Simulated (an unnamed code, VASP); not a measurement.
AlN in VASP and in the unnamed code

File POSCAR:

```
AlN
1.0
    3.1600000000      0.0000000000      0.0000000000
   -1.5800000000      2.7366402759      0.0000000000
    0.0000000000      0.0000000000     28.0000000000
Al N
1 1
Direct
    0.3333333333      0.6666666667      0.5127500000
    0.6666666667      0.3333333333      0.4872500000
```

Contents of INCAR.step1:

```
SYSTEM = AlN
PREC     = Accurate       ! precision mode
ENCUT    = 580            ! plane-wave cutoff, eV
ISMEAR   = 0              ! smearing method
SIGMA    = 0.02           ! smearing width, eV
LREAL    = .FALSE.        ! projectors in reciprocal space
LASPH    = .TRUE.         ! aspherical terms in the spheres
NELM     = 120            ! most SCF steps
LDIPOL   = .TRUE.       
IDIPOL   = 3            
DIPOL    = 0.5 0.5 0.500
NBANDS   = 11             ! bands
GGA      = PE             ! functional
ALGO     = Normal         ! electronic algorithm
EDIFF    = 1E-5           ! SCF threshold, eV
LWAVE    = .TRUE.         ! write WAVECAR
LCHARG   = .FALSE.        ! write CHGCAR
GGA_COMPAT= .FALSE.      
NELMDL   = -8
```

INCAR.step2

```
SYSTEM = AlN
PREC     = Accurate       ! precision mode
ENCUT    = 580            ! plane-wave cutoff, eV
EDIFF    = 1E-6           ! SCF threshold, eV
ISMEAR   = 0              ! smearing method
SIGMA    = 0.02           ! smearing width, eV
LREAL    = .FALSE.        ! projectors in reciprocal space
LASPH    = .TRUE.         ! aspherical terms in the spheres
NELM     = 120            ! most SCF steps
ALGO     = Normal         ! electronic algorithm
ISIF     = 2              ! what is computed and relaxed
LWAVE    = .FALSE.        ! write WAVECAR
LCHARG   = .FALSE.        ! write CHGCAR
LDIPOL   = .TRUE.       
IDIPOL   = 3            
DIPOL    = 0.5 0.5 0.500
METAGGA  = R2SCAN         ! meta-GGA
LMIXTAU  = .TRUE.       
NBANDS   = 11             ! bands
ISTART   = 1            
GGA_COMPAT= .FALSE.
```

File KPOINTS:

```
Automatic mesh
0
G
  9 9 1
  0 0 0
```

Input for the unnamed code:

```yaml
crystal:
  lattice:
    - [3.16, 0.0, 0.0]
    - [-1.58, 2.7366402759, 0.0]
    - [0.0, 0.0, 28.0]
  atoms:
    - { symbol: Al, position: [0.3333333333, 0.6666666667, 0.51275] }
    - { symbol: "N", position: [0.6666666667, 0.3333333333, 0.48725] }
  periodic: [true, true, false]
basis:
  ecutwfc: 500
kpoints:
  mp_grid: { grid: [9, 9, 1] }
hamiltonian:
  xc: r2scan
scf:
  occupations: { method: gaussian, width: 0.02 }
output:
  forces: true
  stress: true
  eigenvalues: true
```

Alike in both runs: task single point; functional r2SCAN; k mesh 9 × 9 × 1; occupations gaussian, width 0.02 eV; no spin polarisation.

```csv
,VASP,unnamed code
version,VASP 6.6.1,unnamed code
potentials or method,"VASP PAW PBE potentials, release 64 (Al, N), cutoff 580 eV","scalar-relativistic, plane waves, PAW"
valence electrons in the cell,8,8
```

|  | VASP | unnamed code | unnamed code less VASP |
| --- | --- | --- | --- |
| gap on the k mesh at the Fermi level (eV) | 1.26 | 1.26 | -0.002 |
| least direct gap on the mesh (eV) | 1.26 | 1.26 | -0.002 |
| rms of the force components (eV/Å) | 2.820 | 2.814 | -0.0066 |

VASP's potentials were made for PBE, not for r2SCAN. Atom by atom the forces differ by 0.007 eV/Å (rms over components).

Cost of the runs:

- unnamed code: 2.5 s of wall time on 4 threads of an Intel Xeon 6975P-C (Granite Rapids), started by `dft run input.yaml --threads 4 --pin off --max-ram 12288MiB --backend cpu --events-out ev --progress --plain --runs-dir out`.

Each time is that of a single run on a shared host, so it is rough. A time includes anything else that the run computed. The unnamed code was a development build.
